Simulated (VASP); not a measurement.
A run of VASP 6.6.1 is set up as follows.

File INCAR:

```
SYSTEM = AlBSb3P2
PREC = Accurate ; ENCUT = 500
EDIFF = 1E-6 ; ISMEAR = 0
SIGMA = 0.2 ; LREAL = .FALSE.
LASPH = .TRUE. ; NELM = 120
ALGO = Normal ; ISIF = 2
LWAVE = .FALSE. ; LCHARG = .FALSE.
GGA = PE ; NBANDS = 24
GGA_COMPAT = .FALSE.
```

Contents of KPOINTS:

```
regular mesh
0
G
  6 6 2
  0 0 0
```

POSCAR

```
AlBSb3P2
1.0
    3.2855810943      0.0000000000      0.0000000000
   -1.6427905471      2.8453966939      0.0000000000
    0.0000000000      0.0000000000     16.9358613587
Al B Sb P
1 1 3 2
Direct
    0.3333333333      0.6666666667      0.0818765137
    0.0000000000      0.0000000000      0.4475628385
    0.6666666667      0.3333333333      0.6855603657
    0.3333333333      0.6666666667      0.8543533409
    0.6666666667      0.3333333333      0.2167792397
    0.0000000000      0.0000000000      0.9952039068
    0.3333333333      0.6666666667      0.4476637947
```

Potentials or basis: VASP PAW PBE potentials, release 64 (Al, B, Sb, P).

Run with:

```bash
$ cat potpaw_PBE.64/Al/POTCAR potpaw_PBE.64/B/POTCAR potpaw_PBE.64/Sb/POTCAR potpaw_PBE.64/P/POTCAR > POTCAR
$ mpirun -np 1 vasp_std > vasp.out
```

Problem. Predict the band gap on the k mesh.

Solution. Zero (an odd number of electrons rules out a gap without spin polarisation).

Problem. What does it give for the largest force?

Solution. 0.329 eV/Å.

Stress tensor (GPa, compression positive):
```
 1.06  0.00  0.00
 0.00  1.06  0.00
 0.00  0.00 -1.52
```

Caveat: the k points lie up to 0.37 Å⁻¹ apart, too coarse for converged energies and pressures of a metal; spin-orbit coupling is left out, which moves the levels of the heavy elements; this functional lacks dispersion, which binds layers or chains, so the pressure and a relaxed spacing across them are unreliable; an odd number of electrons without spin polarisation forces a metal; a magnetic or distorted state may lie lower.

Time and hardware: the PBE single point behind this (7 atoms in its input) took 53 s on one MPI rank of Intel Xeon 8481C. The host was shared with other jobs, which can slow a run.
